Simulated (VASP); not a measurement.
**Al: single point with PBE**

Crystal: Al.

```
CELL_PARAMETERS angstrom
-3.16318 2.77192 1.31419
2.77192 -3.16318 1.31419
2.29805 2.29805 -2.03079
ATOMIC_POSITIONS crystal
Al 0.98955 0.01045 0.00000
Al 0.76045 0.23955 0.50000
```

```json
{
 "Program": "VASP 6.6.1",
 "Task": "single point",
 "Functional": "PBE",
 "Potentials or basis": "VASP PAW PBE potentials, release 64 (Al)",
 "Cutoff": "520 eV",
 "k mesh": "18 × 18 × 12",
 "Occupations": "fermi-dirac, width 0.1 eV",
 "Spin": "no spin polarisation",
 "Dipole correction": "no",
 "Further INCAR settings": "ALGO = Normal; EDIFF = 1e-06; NBANDS = 10"
}
```

```yaml
Pressure: 11.9 GPa
Largest_force: 0.084 eV/Å
Band_gap_on_the_k_mesh: zero (bands 3 and 4 overlap by 9.85 eV)
```

Forces in eV/Å, atoms in the order of the input:
```
Al  -0.059  0.059  0.000
Al   0.059 -0.059  0.000
```

Stress tensor (GPa, compression positive):
```
11.90 -0.40 -0.05
-0.40 11.90 -0.05
-0.05 -0.05 11.80
```

Levels at points of the mesh, in eV from the Fermi level:
```csv
k point,band 1,band 2,band 3,band 4,band 5,band 6
"(0.00, 0.00, 0.00)",-11.56,-3.85,-2.76,6.24,6.37,8.75
"(0.50, 0.00, 0.00)",-2.29,-2.11,-0.83,-0.63,1.66,1.77
"(0.50, 0.50, 0.00)",-9.93,-8.94,5.63,6.39,7.05,7.54
"(0.00, 0.00, 0.50)",-6.81,-6.81,0.58,0.58,1.87,1.87
"(0.50, 0.00, 0.50)",-6.27,-5.89,-2.63,-1.18,5.60,6.19
"(0.50, 0.50, 0.50)",-5.27,-5.27,-4.22,-4.22,9.73,9.73
```

Wall time 3.6 min on 1 thread of AMD EPYC 9R45 96-Core Processor (Zen 5), with other jobs on the host, peak memory 0.35 GiB.

Caveat: the cell stands under pressure.
